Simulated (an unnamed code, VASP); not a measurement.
# One calculation of MgSnO4, two programs

```xyz
6
Lattice="3.8006 0.0000 0.0000 -1.9003 3.2914 0.0000 0.0000 0.0000 9.0701" Properties=species:S:1:pos:R:3 pbc="T T T"
Mg    0.0000    0.0000    0.0000
Sn    0.0000    0.0000    4.5351
O     0.0000    2.1943    4.5351
O     1.9003    1.0971    4.5351
O     0.0000    2.1943    0.0000
O     1.9003    1.0971    0.0000
```

Alike in both runs: functional PBE; k mesh 6 × 6 × 4; occupations gaussian, width 0.1 eV; no spin polarisation.

The unnamed code relaxed the structure, and its values are those at the end. VASP's run is a single point on that final structure, the one shown.

|  | VASP | unnamed code |
| --- | --- | --- |
| version | VASP 6.6.1 | unnamed code |
| potentials or method | VASP PAW PBE potentials, release 64 (Mg, Sn_d, O) | scalar-relativistic, plane waves, PAW |
| plane-wave cutoff (eV) | 520 | 420 |
| valence electrons in the cell | 40 | 48 |

```csv
,VASP,unnamed code,unnamed code less VASP
gap on the k mesh at the Fermi level (eV),none,none,-
pressure (GPa),0.1,0.1,+0.01
```

A gap of «none» marks a metal or a gap that the smearing closes. VASP's potentials hold 40 valence electrons a cell and the unnamed code's 48, so a difference there can come from the potentials and not from the codes.

Run times:

|  | unnamed code | VASP |
| --- | --- | --- |
| wall time | 6.1 min | not given |
| run on | 1 thread | 1 core |
| processor | Intel Xeon at 2.5 GHz (Skylake/Cascade Lake) | virtual AMD Turin |
| launch command | `dft run input.yaml --threads 1 --pin off --max-ram 2560MiB --backend cpu --events-out ev --progress --plain --runs-dir out` | `mpirun -np 1 vasp_std > vasp.out` |

Each run was timed once on a host shared with other jobs, which can slow it. The unnamed code's time covers its whole relaxation, of 27 steps. The unnamed code was a development build.
